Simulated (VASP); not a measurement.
# LiCl (Fm-3m) in VASP: further runs

Runs on LiCl. Level: PBE. Tasks: single point.

Everything below comes from runs of VASP 6.6.1. Logs are shortened: lines on timing, memory, paths and dates and some standing lists are left out, and cuts for length are marked.

## (1) The cell of the first run

The structure is cubic, space group Fm-3m (No. 225). Conventional cell: a = 5.797 Å, b = 5.797 Å, c = 5.797 Å, α = 90.00°, β = 90.00°, γ = 90.00°. Within 3.8 Å of Li (site symmetry m-3m) lie 6 Cl at 2.90 Å. Within 3.8 Å of Cl (site symmetry m-3m) lie 6 Li at 2.90 Å.

## (2) Single point, PBE (Cs replaced by Li, lengths x 0.799, strained)

The input, INCAR:

```
PREC = Accurate
ENCUT = 750
EDIFF = 1E-6
ISMEAR = 0
SIGMA = 0.1
LREAL = False
LASPH = True
NELM = 120
ALGO = Normal
ISIF = 2
LWAVE = False
LCHARG = False
GGA = PE
NBANDS = 12
GGA_COMPAT = False
```

The input, KPOINTS:

```
Automatic mesh
0
Gamma
  6 6 6
```

The input, POSCAR:

```
LiCl
1.0
    0.0000000000      2.8984070091      2.8984070091
    2.8984070091      0.0000000000      2.8984070091
    2.8984070091      2.8984070091      0.0000000000
Li Cl
1 1
Direct
    0.0000000000      0.0000000000      0.0000000000
    0.5000000000      0.5000000000      0.5000000000
```

Potentials or basis: VASP PAW PBE potentials, release 64 (Li_sv, Cl).

Started as:

```console
$ cat potpaw_PBE.64/Li_sv/POTCAR potpaw_PBE.64/Cl/POTCAR > POTCAR
$ mpirun -np 1 vasp_std > vasp.out
```

OUTCAR:

```text
PREC = Accurate
   ENCUT = 750
   EDIFF = 1E-6
   ISMEAR = 0
   LREAL = False
   LASPH = True
   NELM = 120
   ISIF = 2
   GGA = PE

 ion  position               nearest neighbor table
   1  0.000  0.000  0.000-
   2  0.500  0.500  0.500-

  LATTYP: Found a face centered cubic cell.
 ALAT       =     5.7968140182

  Lattice vectors:

 A1 = (   0.0000000000,   2.8984070091,   2.8984070091)
 A2 = (   2.8984070091,   0.0000000000,   2.8984070091)
 A3 = (   2.8984070091,   2.8984070091,   0.0000000000)

Analysis of symmetry for initial positions (statically):
=====================================================================
 Subroutine PRICEL returns:
 Original cell was already a primitive cell.

 Routine SETGRP: Setting up the symmetry group for a
 face centered cubic supercell.

 Subroutine GETGRP returns: Found 48 space group operations
 (whereof 48 operations were pure point group operations)
 out of a pool of 48 trial point group operations.

The static configuration has the point symmetry O_h .

Analysis of symmetry for dynamics (positions and initial velocities):
=====================================================================
 Subroutine PRICEL returns:
 Original cell was already a primitive cell.

 Routine SETGRP: Setting up the symmetry group for a
 face centered cubic supercell.

 Subroutine GETGRP returns: Found 48 space group operations
 (whereof 48 operations were pure point group operations)
 out of a pool of 48 trial point group operations.

The dynamic configuration has the point symmetry O_h .

 Subroutine INISYM returns: Found 48 space group operations
 (whereof 48 operations are pure point group operations),
 and found     1 'primitive' translations

----------------------------------------------------------------------------------------

                                     Primitive cell

  volume of cell :      48.6977

  direct lattice vectors                    reciprocal lattice vectors
     0.000000000  2.898407009  2.898407009    -0.172508553  0.172508553  0.172508553
     2.898407009  0.000000000  2.898407009     0.172508553 -0.172508553  0.172508553
     2.898407009  2.898407009  0.000000000     0.172508553  0.172508553 -0.172508553

  length of vectors
     4.098966502  4.098966502  4.098966502     0.298793579  0.298793579  0.298793579

  position of ions in fractional coordinates (direct lattice)
     0.000000000  0.000000000  0.000000000
     0.500000000  0.500000000  0.500000000

  ion indices of the primitive-cell ions
   primitive index   ion index
                 1           1
                 2           2

----------------------------------------------------------------------------------------

 KPOINTS: Automatic mesh

Automatic generation of k-mesh.
 Grid dimensions read from file:
 generate k-points for:    6    6    6

 Generating k-lattice:

  Cartesian coordinates                     Fractional coordinates (reciprocal lattice)
    -0.028751426  0.028751426  0.028751426     0.166666667  0.000000000  0.000000000
     0.028751426 -0.028751426  0.028751426     0.000000000  0.166666667  0.000000000
     0.028751426  0.028751426 -0.028751426     0.000000000  0.000000000  0.166666667

  Length of vectors
     0.049798930  0.049798930  0.049798930

  Shift w.r.t. Gamma in fractional coordinates (k-lattice)
     0.000000000  0.000000000  0.000000000

 Subroutine IBZKPT returns following result:
 ===========================================

 Found     16 irreducible k-points:

 Following reciprocal coordinates:
            Coordinates               Weight
  0.000000  0.000000  0.000000      1.000000
  0.166667  0.000000  0.000000      8.000000
  0.333333  0.000000  0.000000      8.000000
  0.500000  0.000000  0.000000      4.000000
  0.166667  0.166667  0.000000      6.000000
  0.333333  0.166667  0.000000     24.000000
[... 8 lines left out ...]
 -0.333333  0.333333  0.166667     24.000000
 -0.333333  0.500000  0.166667     12.000000
   k-points           NKPTS =     16   k-points in BZ     NKDIM =     16   number of bands    NBANDS=     12
   number of dos      NEDOS =    301   number of ions     NIONS =      2
   total plane-waves  NPLWV =  64000
   dimension x,y,z NGX =    40 NGY =   40 NGZ =   40
   dimension x,y,z NGXF=    80 NGYF=   80 NGZF=   80
   ions per type =               1   1
   NGX,Y,Z   is equivalent  to a cutoff of  16.22, 16.22, 16.22 a.u.
   NGXF,Y,Z  is equivalent  to a cutoff of  32.45, 32.45, 32.45 a.u.
 SYSTEM =  unknown system
   PREC   = accura    normal or accurate (medium, high low for compatibility)
   ISTART =      0    job   : 0-new  1-cont  2-samecut
   ICHARG =      2    charge: 1-file 2-atom 10-const
   ISPIN  =      1    spin polarized calculation?
   LNONCOLLINEAR =      F non collinear calculations
   LSORBIT =      F    spin-orbit coupling
   LASPH  =      T    aspherical Exc in radial PAW
   ENCUT  =  750.0 eV  55.12 Ry    7.42 a.u.   9.15  9.15  9.15*2*pi/ulx,y,z
   NELM   =    120;   NELMIN=  2; NELMDL= -5     # of ELM steps
   EDIFF  = 0.1E-05   stopping-criterion for ELM
   LREAL  =      F    real-space projection
   EDIFFG = 0.1E-04   stopping-criterion for IOM
   NSW    =      0    number of steps for IOM
   IBRION =     -1    ionic relax: 0-MD 1-quasi-New 2-CG
   NFREE  =      0    steps in history (QN), initial steepest desc. (CG)
   ISIF   =      2    stress and relaxation
   ISYM   =      2    0-nonsym 1-usesym 2-fastsym
   POTIM  = 0.5000    time-step for ionic-motion
   TEBEG  =    0.0;   TEEND  =   0.0 temperature during run
   PSTRESS=    0.0 pullay stress
   NELECT =      10.0000    total number of electrons
   NUPDOWN=      -1.0000    fix difference up-down
   EMIN   =  10.00;   EMAX   =-10.00  energy-range for DOS
   EFERMI =   0.00;   METHOD = LEGACY
   ISMEAR =     0;   SIGMA  =   0.10  broadening in eV -4-tet -1-fermi 0-gaus
   EFERMI_NEDOS =   21; number of points for ismear=-14 and -15
   IALGO  =     38    algorithm
   IMIX   =      4    mixing-type and parameters
     AMIX     =   0.40;   BMIX     =  1.00
     AMIX_MAG =   1.60;   BMIX_MAG =  1.00
  volume/ion in A,a.u.               =      24.35       164.31
  Fermi-wavevector in a.u.,A,eV,Ry     =   0.965841  1.825174 12.692169  0.932848
  Thomas-Fermi vector in A             =   2.095591
   LORBIT       =      0    0 simple, 1 ext, 2 COOP (PROOUT), +10 PAW based schemes
   GGA     = PE    functional components
   LHFCALC =     F    Hartree Fock is set to
   AEXX    =    0.0000 exact exchange contribution
   IVDW    =     0    specifies the selected vdW correction
   LEPSILON=     F    determine dielectric tensor
   LRPA    =     F    only Hartree local field effects (RPA)
 non-spin polarized calculation
 Gauss-broadening in eV      SIGMA  =   0.10
  energy-cutoff  :      750.00
  volume of cell :       48.70
 maximum number of plane-waves:      2285
 NGX is ok and might be reduce to    40
   NGX = 19   NGY = 19   NGZ = 19

 number of electron      10.0000000 magnetization

 number of electron       9.9999998 magnetization

 Free energy of the ion-electron system (eV)
  ---------------------------------------------------
  ext. energy  EPLUGINS =         0.00000000
  ---------------------------------------------------
  free energy    TOTEN  =        -7.05632368 eV

  energy without entropy =       -7.05632368  energy(sigma->0) =       -7.05632368

 E-fermi :  -1.0049     XC(G=0):  -7.2476

 val. band max:       -1.5932163902   @ k =   0.0000   0.0000   0.0000
 cond. band min:       3.1232309949   @ k =   0.0000   0.0000   0.0000
 fundamental gap:      4.7164473852
 Fermi energy:        -1.0048660064

 k-point     1 :       0.0000    0.0000    0.0000
  band No.  band energies     occupation
      1     -46.0321      2.00000
      2     -14.0491      2.00000
      3      -1.5932      2.00000
      4      -1.5932      2.00000
      5      -1.5932      2.00000
      6       3.1232      0.00000
      7       9.8396      0.00000
      8       9.8396      0.00000
      9       9.8396      0.00000
     10      10.7209      0.00000
     11      10.7209      0.00000
     12      10.7209      0.00000

 k-point     2 :       0.1667    0.0000    0.0000
  band No.  band energies     occupation
      1     -46.0321      2.00000
      2     -13.9962      2.00000
      3      -2.0949      2.00000
      4      -1.6286      2.00000
      5      -1.6286      2.00000
      6       3.7570      0.00000
      7       8.4859      0.00000
      8       9.0327      0.00000
      9       9.0327      0.00000
     10      10.6886      0.00000
     11      10.6886      0.00000
     12      11.4253      0.00000

 k-point     3 :       0.3333    0.0000    0.0000
  band No.  band energies     occupation
      1     -46.0319      2.00000
      2     -13.8864      2.00000
      3      -2.8820      2.00000
      4      -1.6960      2.00000
      5      -1.6960      2.00000
      6       4.5676      0.00000
      7       7.8619      0.00000
      8       7.8772      0.00000
      9       7.8772      0.00000
     10      12.0645      0.00000
     11      12.2137      0.00000
     12      12.2137      0.00000
[... 166 lines left out ...]
 k-point    15 :      -0.3333    0.3333    0.1667
  band No.  band energies     occupation
      1     -46.0317      2.00000
      2     -13.7690      2.00000
      3      -2.9001      2.00000
      4      -2.5057      2.00000
      5      -2.0091      2.00000
      6       6.3388      0.00000
      7       6.6750      0.00000
      8       7.7309      0.00000
      9       8.1172      0.00000
     10      11.8285      0.00000
     11      12.2148      0.00000
     12      14.7825      0.00000

 k-point    16 :      -0.3333    0.5000    0.1667
  band No.  band energies     occupation
      1     -46.0317      2.00000
      2     -13.7480      2.00000
      3      -2.9596      2.00000
      4      -2.4632      2.00000
      5      -2.1775      2.00000
      6       6.0269      0.00000
      7       7.2481      0.00000
      8       7.8527      0.00000
      9       8.1919      0.00000
     10      10.9281      0.00000
     11      13.4785      0.00000
     12      14.5677      0.00000

------------------------ aborting loop because EDIFF is reached ----------------------------------------

  FORCE on cell =-STRESS in cart. coord.  units (eV):
  Direction    XX          YY          ZZ          XY          YZ          ZX
  --------------------------------------------------------------------------------------
  -------------------------------------------------------------------------------------
  Total       -1.6039713     -1.6039713     -1.6039713      0.0000000      0.0000000      0.0000000
  in kB      -52.7714552    -52.7714552    -52.7714552      0.0000000      0.0000000      0.0000000
  external PRESSURE =     -52.7714552 kB  Pullay stress =       0.0000000 kB

 VOLUME and BASIS-vectors are now :
 -----------------------------------------------------------------------------
  energy-cutoff  :      750.00
  volume of cell :       48.70
      direct lattice vectors                 reciprocal lattice vectors
     0.000000000  2.898407009  2.898407009    -0.172508553  0.172508553  0.172508553
     2.898407009  0.000000000  2.898407009     0.172508553 -0.172508553  0.172508553
     2.898407009  2.898407009  0.000000000     0.172508553  0.172508553 -0.172508553

 POSITION                                       TOTAL-FORCE (eV/Angst)
 -----------------------------------------------------------------------------------
      0.00000      0.00000      0.00000         0.000000      0.000000      0.000000
      2.89841      2.89841      2.89841        -0.000000     -0.000000     -0.000000
 -----------------------------------------------------------------------------------
    total drift:                                0.000000     -0.000000      0.000000

  FREE ENERGIE OF THE ION-ELECTRON SYSTEM (eV)
  ---------------------------------------------------
  free  energy   TOTEN  =        -7.0563236808 eV

  energy  without entropy=       -7.0563236808  energy(sigma->0) =       -7.05632368
```

Run time: 33 s. Hardware: 1 thread of Intel Xeon 8259CL, shared host; peak memory 0.22 GiB.

What came out:

```
Free energy            : -7.0563 eV
Pressure               : -5.3 GPa
Band gap on the k mesh : 4.72 eV, direct
```

Levels at points of the mesh, in eV from the valence-band top:
| k point | band 2 | band 3 | band 4 | band 5 | band 6 | band 7 | band 8 | band 9 |
| --- | --- | --- | --- | --- | --- | --- | --- | --- |
| (0.00, 0.00, 0.00) | -12.46 | 0.00 | 0.00 | 0.00 | 4.72 | 11.43 | 11.43 | 11.43 |
| (0.50, 0.00, 0.00) | -12.24 | -1.62 | -0.13 | -0.13 | 6.28 | 9.06 | 9.06 | 9.69 |
| (0.50, 0.50, 0.00) | -12.15 | -1.59 | -0.58 | -0.58 | 6.96 | 8.52 | 9.76 | 11.53 |

Caveat: the cell differs from its parent crystal (Cs replaced by Li, lengths x 0.799, strained).

[end of part 1 of 2]
